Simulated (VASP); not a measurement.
# SnO2 (P2/m) in VASP: further runs, part 2 of 2

VASP 6.6.1.

**4. Single point, LDA (strain -0.0500 x Voigt [0, 0, 0, 0, 0, 1])**

INCAR

```
PREC = Accurate
ENCUT = 520
EDIFF = 1E-6
ISMEAR = 0
SIGMA = 0.05
LREAL = False
LASPH = True
NELM = 100
ALGO = Normal
ISIF = 2
LWAVE = False
LCHARG = False
GGA = CA
NBANDS = 35
```

KPOINTS

```
regular mesh
0
Gamma
  6 6 8
```

POSCAR

```
SnO2
1.0
    4.7212714757     -0.1180317869      0.0000000000
   -0.1181061622      4.7242464866      0.0000000000
    0.0000000000      0.0000000000      3.1900194031
Sn O
2 4
Direct
    0.5000000000      0.5000000000      0.5000000000
    0.0000000000      0.0000000000      0.0000000000
    0.3055669669      0.3065721211      0.0000000000
    0.8055669669      0.1934278789      0.5000000000
    0.1944330331      0.8065721211      0.5000000000
    0.6944330331      0.6934278789      0.0000000000
```

Potentials or basis: VASP PAW LDA potentials, release 64 (Sn_d, O).

On the command line:

```
$ cat potpaw_LDA.64/Sn_d/POTCAR potpaw_LDA.64/O/POTCAR > POTCAR
$ mpirun -np 1 vasp_std > vasp.out
```

OUTCAR:

```text
PREC = Accurate
   ENCUT = 520
   EDIFF = 1E-6
   ISMEAR = 0
   LREAL = False
   LASPH = True
   NELM = 100
   ISIF = 2
   GGA = CA

 ion  position               nearest neighbor table
   1  0.500  0.500  0.500-   3 2.03   6 2.03   3 2.03   6 2.03   5 2.10   4 2.10   2 3.63   2 3.63
                             2 3.63   2 3.63
   2  0.000  0.000  0.000-   3 1.99   6 1.99   5 2.08   4 2.08   4 2.08   5 2.08   1 3.63   1 3.63
                             1 3.63   1 3.63
   3  0.306  0.307  0.000-   2 1.99   1 2.03   1 2.03
   4  0.806  0.193  0.500-   2 2.08   2 2.08   1 2.10
   5  0.194  0.807  0.500-   2 2.08   2 2.08   1 2.10
[... 1123 lines left out ...]
  Total        0.7407993      0.7368373      0.8273870      4.6689129      0.0000000      0.0000000
  in kB       16.6915952     16.6023235     18.6425772    105.1993425      0.0000000      0.0000000
  external PRESSURE =      17.3121653 kB  Pullay stress =       0.0000000 kB

 VOLUME and BASIS-vectors are now :
 -----------------------------------------------------------------------------
  energy-cutoff  :      520.00
  volume of cell :       71.11
      direct lattice vectors                 reciprocal lattice vectors
     4.721271476 -0.118031787  0.000000000     0.211939812  0.005298495  0.000000000
    -0.118106162  4.724246487  0.000000000     0.005295159  0.211806347  0.000000000
     0.000000000  0.000000000  3.190019403     0.000000000  0.000000000  0.313477717

 POSITION                                       TOTAL-FORCE (eV/Angst)
 -----------------------------------------------------------------------------------
      2.30158      2.30311      1.59501        -0.000000     -0.000000      0.000000
      0.00000      0.00000      0.00000        -0.000000     -0.000000      0.000000
      1.40646      1.41226      0.00000         0.152696      0.153172     -0.000000
      3.78046      0.81872      1.59501        -0.100634      0.104755      0.000000
      0.82271      3.78750      1.59501         0.100634     -0.104755      0.000000
      3.19671      3.19396      0.00000        -0.152696     -0.153172      0.000000
 -----------------------------------------------------------------------------------
    total drift:                                0.000000      0.000000      0.000000

  FREE ENERGIE OF THE ION-ELECTRON SYSTEM (eV)
  ---------------------------------------------------
  free  energy   TOTEN  =       -42.1629236109 eV

  energy  without entropy=      -42.1629236109  energy(sigma->0) =      -42.16292361
```

OSZICAR:

```text
N       E                     dE             d eps       ncg     rms          rms(c)
DAV:   1     0.637984175644E+03    0.63798E+03   -0.25510E+04  7788   0.232E+03
DAV:   2     0.537295066037E+02   -0.58425E+03   -0.55020E+03  7568   0.613E+02
DAV:   3    -0.432272214413E+02   -0.96957E+02   -0.95332E+02  7608   0.210E+02
DAV:   4    -0.482378824513E+02   -0.50107E+01   -0.49720E+01  8852   0.514E+01
DAV:   5    -0.483700905416E+02   -0.13221E+00   -0.13200E+00  8729   0.881E+00    0.159E+01
DAV:   6    -0.422306297722E+02    0.61395E+01   -0.16917E+01 11140   0.651E+01    0.643E+00
DAV:   7    -0.422578761970E+02   -0.27246E-01   -0.20067E+00  8045   0.809E+00    0.322E+00
DAV:   8    -0.421773799802E+02    0.80496E-01   -0.20985E-01 10581   0.433E+00    0.746E-01
DAV:   9    -0.421626570049E+02    0.14723E-01   -0.26609E-02 11184   0.281E+00    0.108E-01
DAV:  10    -0.421629612628E+02   -0.30426E-03   -0.35823E-03  8589   0.368E-01    0.983E-02
DAV:  11    -0.421629254771E+02    0.35786E-04   -0.34255E-04 10827   0.168E-01    0.219E-02
DAV:  12    -0.421629235990E+02    0.18781E-05   -0.31234E-05 10723   0.669E-02    0.758E-03
DAV:  13    -0.421629236109E+02   -0.11885E-07   -0.27918E-06  7884   0.182E-02
   1 F= -.42162924E+02 E0= -.42162924E+02  d E =-.266896E-17
```

stdout:

```text
POSCAR found type information on POSCAR SnO
 POSCAR found :  2 types and       6 ions
 scaLAPACK will be used
 LDA part: xc-table for (Slater(with rela. corr.)+CA(PZ))
 , standard interpolation
 POSCAR, INCAR and KPOINTS ok, starting setup
 FFT: planning ... GRIDC
 FFT: planning ... GRID_SOFT
 FFT: planning ... GRID
 WAVECAR not read
 entering main loop
```

Run time: 2.6 min. Hardware: 1 thread of Intel Xeon Platinum 8488C (Sapphire Rapids), shared host; peak memory 0.29 GiB.

What came out:

* Free energy: -42.1629 eV
* Pressure: 1.7 GPa
* Largest force: 0.216 eV/Å
* Band gap on the k mesh: 1.19 eV

Forces in eV/Å, atoms in the order of the input:
```
Sn   0.000  0.000  0.000
Sn   0.000  0.000  0.000
O    0.153  0.153  0.000
O   -0.101  0.105  0.000
O    0.101 -0.105  0.000
O   -0.153 -0.153  0.000
```

Levels at points of the mesh, in eV from the valence-band top:
```csv
k point,band 24,band 25,band 26,band 27,band 28,band 29
"(0.00, 0.00, 0.00)",-0.93,-0.64,0.00,1.19,5.94,5.98
"(0.50, 0.00, 0.00)",-1.04,-0.65,-0.61,4.17,4.54,6.72
"(0.00, 0.50, 0.00)",-1.04,-0.65,-0.61,4.18,4.54,6.73
"(0.50, 0.50, 0.00)",-1.20,-1.13,-0.62,4.56,4.94,7.28
"(0.00, 0.00, 0.50)",-1.64,-1.58,-0.93,5.99,6.18,9.41
"(0.50, 0.00, 0.50)",-0.96,-0.72,-0.68,6.22,6.53,7.53
"(0.00, 0.50, 0.50)",-0.97,-0.72,-0.68,6.22,6.53,7.52
"(0.50, 0.50, 0.50)",-1.06,-0.91,-0.57,4.57,4.92,8.38
```

Caveat: the cell differs from its parent crystal (strain -0.0500 x Voigt [0, 0, 0, 0, 0, 1]); spin-orbit coupling is left out, which moves the levels of the heavy elements.

**5. Summary**

| cell | gap on the mesh (eV) | pressure (GPa) | largest force (eV/Å) |
| --- | --- | --- | --- |
| a = 4.727, b = 4.730, c = 3.190 Å, angles 90.0, 90.0, 95.7°, 6 atoms | 1.19 | 3.8 | 0.60 |
| a = 4.725, b = 4.728, c = 3.190 Å, angles 90.0, 90.0, 85.7°, 6 atoms | 1.19 | 2.6 | 0.39 |
| a = 4.723, b = 4.726, c = 3.190 Å, angles 90.0, 90.0, 92.9°, 6 atoms | 1.19 | 1.7 | 0.22 |

Alike in all rows: task single point; level LDA; potentials or basis VASP PAW LDA potentials, release 64 (Sn_d, O); no spin polarisation; k mesh 6 × 6 × 8; cutoff (eV) 520; smearing gaussian 0.05 eV.

Caveats: spin-orbit coupling is left out, which moves the levels of the heavy elements; the cell stands under pressure (at least some runs).

Absolute energies hang on the potentials; compare differences alone.
